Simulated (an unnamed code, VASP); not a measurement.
Two plane-wave programs on TaAl3

```
Ta Al
1.0
    -1.89842    1.89842    4.22209
     1.89842   -1.89842    4.22209
     1.89842    1.89842   -4.22209
Ta Al
1 3
Direct
  0.50000 0.50000 0.00000
  0.00000 0.00000 0.00000
  0.75000 0.25000 0.50000
  0.25000 0.75000 0.50000
```

Alike in both runs: functional LDA; k mesh 16 × 16 × 16; occupations fermi-dirac, width 0.15 eV; no spin polarisation.

The unnamed code relaxed the structure, and its values are those at the end. VASP's run is a single point on that final structure, the one shown.

```csv
,VASP,unnamed code
version,VASP 6.6.1,unnamed code
potentials or method,"VASP PAW LDA potentials, release 64 (Ta_pv, Al)","scalar-relativistic, plane waves, PAW"
plane-wave cutoff (eV),520,420
valence electrons in the cell,20,22
```

VASP gave:

| Quantity | Value |
| --- | --- |
| gap on the k mesh at the Fermi level (eV) | none |
| pressure (GPa) | 0.4 |

**Question.** Which values does the unnamed code return?

**Answer.** gap on the k mesh at the Fermi level (eV): none; pressure (GPa): 0.0.

LDA's correlation is that of Perdew and Zunger in VASP and of Perdew and Wang (1992) in the unnamed code. A gap of «none» marks a metal or a gap that the smearing closes. VASP's potentials hold 20 valence electrons a cell and the unnamed code's 22, so a difference there can come from the potentials and not from the codes.

Spin-orbit coupling is off throughout.

Cost of the runs:

|  | unnamed code | VASP |
| --- | --- | --- |
| wall time | 50 s | not given |
| run on | 1 thread | 1 core |
| processor | Intel Xeon Platinum 8375C (Ice Lake) | AMD EPYC 7R13 (Zen 3) |
| launch command | `dft run input.yaml --threads 1 --pin off --max-ram 3072MiB --backend cpu --events-out ev --progress --plain --runs-dir out` | `mpirun -np 1 vasp_std > vasp.out` |

Each time is that of a single run on a shared host, so it is rough. The unnamed code's time covers its whole relaxation, of 4 steps. The unnamed code was a development build. These times show the scale of the cost.
